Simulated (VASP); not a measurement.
# WSe2 in VASP: a series of runs

Runs on WSe2. Level: PBEsol. Tasks: single point.

Program: VASP 6.6.1. These are calculated values, not measurements. Logs are shortened: lines on timing, memory, paths and dates and some standing lists are left out, and cuts for length are marked.

## (1) The cell of the first run

The cell holds a slab with vacuum, 3 atoms: a = 3.318 Å, b = 3.318 Å, c = 16.658 Å, α = 90.00°, β = 90.00°, γ = 120.00°.

## (2) Single point, PBEsol (atoms displaced along a vibrational mode)

INCAR

```
SYSTEM = WSe2
PREC = Accurate ; ENCUT = 520
EDIFF = 1E-6 ; ISMEAR = 0
SIGMA = 0.05 ; LREAL = .FALSE.
LASPH = .TRUE. ; NELM = 80
ALGO = Normal ; ISIF = 2
LWAVE = .FALSE. ; LCHARG = .TRUE.
GGA = PS ; LELF = .TRUE.
LVHAR = .TRUE. ; NBANDS = 20
```

KPOINTS

```
regular mesh
0
G
  12 12 2
  0 0 0
```

POSCAR

```
WSe2
1.0
    3.3179375931      0.0000000000      0.0000000000
   -1.6589687966      2.8734182438      0.0000000000
    0.0000000000      0.0000000000     16.6581424200
W Se
1 2
Direct
   -0.0179394873     -0.0358789746      0.0000000000
    0.3542143868      0.7084287736      0.0997865200
    0.3542143868      0.7084287736      0.9002134800
```

Potentials or basis: VASP PAW PBE potentials, release 64 (W_sv, Se).

Launch:

```console
$ cat potpaw_PBE.64/W_sv/POTCAR potpaw_PBE.64/Se/POTCAR > POTCAR
$ mpirun -np 1 vasp_std > vasp.out
```

OUTCAR:

```text
SYSTEM = WSe2
   PREC = Accurate
   ENCUT = 520
   EDIFF = 1E-6
   ISMEAR = 0
   LREAL = .FALSE.
   LASPH = .TRUE.
   NELM = 80
   ISIF = 2
   GGA = PS

 ion  position               nearest neighbor table
   1  0.982  0.964  0.000-   2 2.46   3 2.46   2 2.46   3 2.46   2 2.71   3 2.71
   2  0.354  0.708  0.100-   1 2.46   1 2.46   1 2.71
   3  0.354  0.708  0.900-   1 2.46   1 2.46   1 2.71

  LATTYP: Found a hexagonal cell.
 ALAT       =     3.3179375931
 C/A-ratio  =     5.0206316281

  Lattice vectors:

 A1 = (   3.3179375931,   0.0000000000,   0.0000000000)
 A2 = (  -1.6589687966,   2.8734182438,   0.0000000000)
 A3 = (   0.0000000000,   0.0000000000,  16.6581424200)

Analysis of symmetry for initial positions (statically):
=====================================================================
 Subroutine PRICEL returns:
 Original cell was already a primitive cell.

 Routine SETGRP: Setting up the symmetry group for a
 hexagonal supercell.

 Subroutine GETGRP returns: Found  4 space group operations
 (whereof  4 operations were pure point group operations)
 out of a pool of 24 trial point group operations.

The static configuration has the point symmetry C_2v.

Analysis of symmetry for dynamics (positions and initial velocities):
=====================================================================
 Subroutine PRICEL returns:
 Original cell was already a primitive cell.

 Routine SETGRP: Setting up the symmetry group for a
 hexagonal supercell.

 Subroutine GETGRP returns: Found  4 space group operations
 (whereof  4 operations were pure point group operations)
 out of a pool of 24 trial point group operations.

The dynamic configuration has the point symmetry C_2v.

 Subroutine INISYM returns: Found  4 space group operations
 (whereof  4 operations are pure point group operations),
 and found     1 'primitive' translations

----------------------------------------------------------------------------------------

                                     Primitive cell

  volume of cell :     158.8158

  direct lattice vectors                    reciprocal lattice vectors
     3.317937593  0.000000000  0.000000000     0.301392046  0.174008779  0.000000000
    -1.658968797  2.873418244  0.000000000     0.000000000  0.348017558  0.000000000
     0.000000000  0.000000000 16.658142420     0.000000000  0.000000000  0.060030703

  length of vectors
     3.317937593  3.317937593 16.658142420     0.348017558  0.348017558  0.060030703

  position of ions in fractional coordinates (direct lattice)
     0.982060513  0.964121025  0.000000000
     0.354214387  0.708428774  0.099786520
     0.354214387  0.708428774  0.900213480

  ion indices of the primitive-cell ions
   primitive index   ion index
                 1           1
                 2           2
                 3           3

----------------------------------------------------------------------------------------

 KPOINTS: regular mesh

Automatic generation of k-mesh.
 Grid dimensions read from file:
 generate k-points for:   12   12    2

 Generating k-lattice:

  Cartesian coordinates                     Fractional coordinates (reciprocal lattice)
     0.025116004  0.014500732  0.000000000     0.083333333  0.000000000  0.000000000
     0.000000000  0.029001463  0.000000000     0.000000000  0.083333333  0.000000000
     0.000000000  0.000000000  0.030015351     0.000000000  0.000000000  0.500000000

  Length of vectors
     0.029001463  0.029001463  0.030015351

  Shift w.r.t. Gamma in fractional coordinates (k-lattice)
     0.000000000  0.000000000  0.000000000

 Subroutine IBZKPT returns following result:
 ===========================================

 Found     86 irreducible k-points:

 Following reciprocal coordinates:
            Coordinates               Weight
  0.000000  0.000000  0.000000      1.000000
  0.083333  0.000000  0.000000      4.000000
  0.000000  0.083333  0.000000      2.000000
  0.166667  0.000000  0.000000      4.000000
  0.000000  0.166667  0.000000      2.000000
  0.250000  0.000000  0.000000      4.000000
[... 16 lines left out ...]
 -0.083333  0.416667  0.000000      4.000000
 -0.416667  0.333333  0.000000      4.000000
 [... further k-points ...]
   k-points           NKPTS =     86   k-points in BZ     NKDIM =     86   number of bands    NBANDS=     20
   number of dos      NEDOS =    301   number of ions     NIONS =      3
   total plane-waves  NPLWV =  98784
   dimension x,y,z NGX =    28 NGY =   28 NGZ =  126
   dimension x,y,z NGXF=    56 NGYF=   56 NGZF=  252
   ions per type =               1   2
   NGX,Y,Z   is equivalent  to a cutoff of  14.03, 14.03, 12.57 a.u.
   NGXF,Y,Z  is equivalent  to a cutoff of  28.06, 28.06, 25.15 a.u.
 SYSTEM =  WSe2
   PREC   = accura    normal or accurate (medium, high low for compatibility)
   ISTART =      0    job   : 0-new  1-cont  2-samecut
   ICHARG =      2    charge: 1-file 2-atom 10-const
   ISPIN  =      1    spin polarized calculation?
   LNONCOLLINEAR =      F non collinear calculations
   LSORBIT =      F    spin-orbit coupling
   LASPH  =      T    aspherical Exc in radial PAW
   ENCUT  =  520.0 eV  38.22 Ry    6.18 a.u.   6.17  6.17 30.97*2*pi/ulx,y,z
   NELM   =     80;   NELMIN=  2; NELMDL= -5     # of ELM steps
   EDIFF  = 0.1E-05   stopping-criterion for ELM
   LREAL  =      F    real-space projection
   EDIFFG = 0.1E-04   stopping-criterion for IOM
   NSW    =      0    number of steps for IOM
   IBRION =     -1    ionic relax: 0-MD 1-quasi-New 2-CG
   NFREE  =      0    steps in history (QN), initial steepest desc. (CG)
   ISIF   =      2    stress and relaxation
   ISYM   =      2    0-nonsym 1-usesym 2-fastsym
   POTIM  = 0.5000    time-step for ionic-motion
   TEBEG  =    0.0;   TEEND  =   0.0 temperature during run
   PSTRESS=    0.0 pullay stress
   NELECT =      26.0000    total number of electrons
   NUPDOWN=      -1.0000    fix difference up-down
   EMIN   =  10.00;   EMAX   =-10.00  energy-range for DOS
   EFERMI =   0.00;   METHOD = LEGACY
   ISMEAR =     0;   SIGMA  =   0.05  broadening in eV -4-tet -1-fermi 0-gaus
   EFERMI_NEDOS =   21; number of points for ismear=-14 and -15
   IALGO  =     38    algorithm
   IMIX   =      4    mixing-type and parameters
     AMIX     =   0.40;   BMIX     =  1.00
     AMIX_MAG =   1.60;   BMIX_MAG =  1.00
  volume/ion in A,a.u.               =      52.94       357.25
  Fermi-wavevector in a.u.,A,eV,Ry     =   0.895574  1.692389 10.912587  0.802053
  Thomas-Fermi vector in A             =   2.017923
   LORBIT       =      0    0 simple, 1 ext, 2 COOP (PROOUT), +10 PAW based schemes
   GGA     = PS    functional components
   LHFCALC =     F    Hartree Fock is set to
   AEXX    =    0.0000 exact exchange contribution
   IVDW    =     0    specifies the selected vdW correction
   LEPSILON=     F    determine dielectric tensor
   LRPA    =     F    only Hartree local field effects (RPA)
 non-spin polarized calculation
 Gauss-broadening in eV      SIGMA  =   0.05
  energy-cutoff  :      520.00
  volume of cell :      158.82
 maximum number of plane-waves:      4302
 NGX is ok and might be reduce to    28

 number of electron      25.9999999 magnetization

 Free energy of the ion-electron system (eV)
  ---------------------------------------------------
  ext. energy  EPLUGINS =         0.00000000
  ---------------------------------------------------
  free energy    TOTEN  =       -22.78939791 eV

  energy without entropy =      -22.78939791  energy(sigma->0) =      -22.78939791

 E-fermi :  -0.5293     XC(G=0):  -4.7772

 val. band max:       -0.8898267127   @ k =   0.3333   0.3333   0.0000
 cond. band min:       0.5807471314   @ k =   0.3333   0.3333   0.5000
 fundamental gap:      1.4705738442
 Fermi energy:        -0.5292594803

 k-point     1 :       0.0000    0.0000    0.0000
  band No.  band energies     occupation
      1     -74.9584      2.00000
      2     -39.2185      2.00000
      3     -39.1197      2.00000
      4     -39.0563      2.00000
      5     -15.7358      2.00000
      6     -14.4257      2.00000
[... 12 lines left out ...]
     19       4.1036      0.00000
     20       4.5271      0.00000

 k-point     2 :       0.0833    0.0000    0.0000
  band No.  band energies     occupation
      1     -74.9578      2.00000
      2     -39.2155      2.00000
      3     -39.1326      2.00000
      4     -39.0618      2.00000
      5     -15.6299      2.00000
      6     -14.3815      2.00000
[... 12 lines left out ...]
     19       4.2572      0.00000
     20       4.8129      0.00000

 k-point     3 :       0.0000    0.0833    0.0000
  band No.  band energies     occupation
      1     -74.9578      2.00000
      2     -39.2160      2.00000
      3     -39.1230      2.00000
      4     -39.0702      2.00000
      5     -15.6407      2.00000
      6     -14.3680      2.00000
[... 12 lines left out ...]
     19       4.2323      0.00000
     20       4.8011      0.00000

 k-point     4 :       0.1667    0.0000    0.0000
  band No.  band energies     occupation
      1     -74.9561      2.00000
      2     -39.2075      2.00000
      3     -39.1697      2.00000
      4     -39.0748      2.00000
      5     -15.3257      2.00000
      6     -14.2560      2.00000
[... 12 lines left out ...]
     19       4.6604      0.00000
     20       5.3917      0.00000

 k-point     5 :       0.0000    0.1667    0.0000
  band No.  band energies     occupation
      1     -74.9562      2.00000
      2     -39.2092      2.00000
      3     -39.1321      2.00000
      4     -39.1080      2.00000
      5     -15.3692      2.00000
      6     -14.2021      2.00000
[... 12 lines left out ...]
     19       4.5968      0.00000
     20       5.3420      0.00000
[... 353 lines left out ...]
      6     -13.9701      2.00000
[... 12 lines left out ...]
     19       5.7806      0.00000
     20       5.8370      0.00000

 k-point    22 :       0.3333    0.0833    0.0000
  band No.  band energies     occupation
      1     -74.9503      2.00000
      2     -39.2891      2.00000
      3     -39.1808      2.00000
      4     -39.1221      2.00000
      5     -14.0671      2.00000
      6     -13.7246      2.00000
[... 12 lines left out ...]
     19       5.8478      0.00000
     20       6.4038      0.00000

 k-point    23 :      -0.0833    0.4167    0.0000
  band No.  band energies     occupation
      1     -74.9506      2.00000
      2     -39.2302      2.00000
      3     -39.1854      2.00000
      4     -39.1691      2.00000
      5     -14.2442      2.00000
      6     -13.5243      2.00000
[... 12 lines left out ...]
     19       5.7983      0.00000
     20       6.2213      0.00000

 k-point    24 :      -0.4167    0.3333    0.0000
  band No.  band energies     occupation
      1     -74.9502      2.00000
      2     -39.3015      2.00000
      3     -39.1795      2.00000
      4     -39.1129      2.00000
      5     -14.0251      2.00000
      6     -13.7782      2.00000
[... 12 lines left out ...]
     19       5.8879      0.00000
     20       6.3343      0.00000

 [... further k-points ...]
[... 5 lines left out ...]
  --------------------------------------------------------------------------------------
  -------------------------------------------------------------------------------------
  Total        0.9699179     -2.3815013      1.3595232      0.0000000      0.0000000      0.0000000
  in kB        9.7847991    -24.0252424     13.7152449      0.0000000      0.0000000      0.0000000
  external PRESSURE =      -0.1750661 kB  Pullay stress =       0.0000000 kB

 VOLUME and BASIS-vectors are now :
 -----------------------------------------------------------------------------
  energy-cutoff  :      520.00
  volume of cell :      158.82
      direct lattice vectors                 reciprocal lattice vectors
     3.317937593  0.000000000  0.000000000     0.301392046  0.174008779  0.000000000
    -1.658968797  2.873418244  0.000000000     0.000000000  0.348017558  0.000000000
     0.000000000  0.000000000 16.658142420     0.000000000  0.000000000  0.060030703

 POSITION                                       TOTAL-FORCE (eV/Angst)
 -----------------------------------------------------------------------------------
      1.65897      2.77032      0.00000        -0.000000      3.691532      0.000000
     -0.00000      2.03561      1.66226         0.000000     -1.845766      0.412484
     -0.00000      2.03561     14.99588         0.000000     -1.845766     -0.412484
 -----------------------------------------------------------------------------------
    total drift:                                0.000000      0.000013      0.000000

  FREE ENERGIE OF THE ION-ELECTRON SYSTEM (eV)
  ---------------------------------------------------
  free  energy   TOTEN  =       -22.7893979101 eV

  energy  without entropy=      -22.7893979101  energy(sigma->0) =      -22.78939791
```

Wall time 13 min (1 thread of AMD EPYC 7R13, shared host); peak memory 0.48 GiB.

Results:

- Free energy: -22.7894 eV
- Largest force: 3.692 eV/Å
- Band gap on the k mesh: 1.47 eV

Forces in eV/Å, atoms in the order of the input:
```
W    0.000  3.692  0.000
Se   0.000 -1.846  0.412
Se   0.000 -1.846 -0.412
```

Caveat: the cell differs from its parent crystal (atoms displaced along a vibrational mode); there is no dipole correction, which matters where the two faces differ; the PAW data sets were made with another functional, which shifts forces and pressure a little; spin-orbit coupling is left out, which moves the levels of the heavy elements.

## (3) Single point, PBEsol (atoms displaced along a vibrational mode)

INCAR

```
PREC = Accurate
ENCUT = 520
EDIFF = 1E-6
ISMEAR = 0
SIGMA = 0.05
LREAL = False
LASPH = True
NELM = 80
ALGO = Normal
ISIF = 2
LWAVE = False
LCHARG = False
GGA = PS
NBANDS = 20
```

KPOINTS

```
Automatic mesh
0
Gamma
  12 12 2
```

POSCAR

```
WSe2
1.0
    3.3179375931      0.0000000000      0.0000000000
   -1.6589687966      2.8734182438      0.0000000000
    0.0000000000      0.0000000000     16.6581424200
W Se
1 2
Direct
    0.0134546155      0.0269092310      0.0000000000
    0.3176725432      0.6353450865      0.0997865200
    0.3176725432      0.6353450865      0.9002134800
```

Potentials or basis: VASP PAW PBE potentials, release 64 (W_sv, Se).

Launch:

```console
$ cat potpaw_PBE.64/W_sv/POTCAR potpaw_PBE.64/Se/POTCAR > POTCAR
$ mpirun -np 1 vasp_std > vasp.out
```

It took 13 min on 1 thread of AMD EPYC 7R13, shared host; peak memory 0.48 GiB.

The run converged. Its results:

```
Free energy            : -22.9563 eV
Largest force          : 3.162 eV/Å
Band gap on the k mesh : 1.49 eV
```

Forces on the atoms (eV/Å):
```
W    0.000 -3.162  0.000
Se   0.000  1.581  0.254
Se   0.000  1.581 -0.254
```

Levels at points of the mesh, in eV from the valence-band top:
```
           k point  band 11  band 12  band 13  band 14  band 15  band 16
(0.00, 0.00, 0.00)    -1.74    -0.63    -0.35     2.07     2.56     3.41
(0.50, 0.00, 0.00)    -1.92    -1.48    -0.38     2.32     2.73     3.05
(0.00, 0.50, 0.00)    -2.43    -1.30    -0.92     2.18     2.68     4.16
(0.00, 0.00, 0.50)    -1.74    -0.63    -0.35     2.07     2.56     3.41
(0.50, 0.00, 0.50)    -1.92    -1.48    -0.38     2.32     2.73     3.05
(0.00, 0.50, 0.50)    -2.43    -1.30    -0.92     2.18     2.68     4.16
```

Caveat: the cell differs from its parent crystal (atoms displaced along a vibrational mode); there is no dipole correction, which matters where the two faces differ; the PAW data sets were made with another functional, which shifts forces and pressure a little; spin-orbit coupling is left out, which moves the levels of the heavy elements.
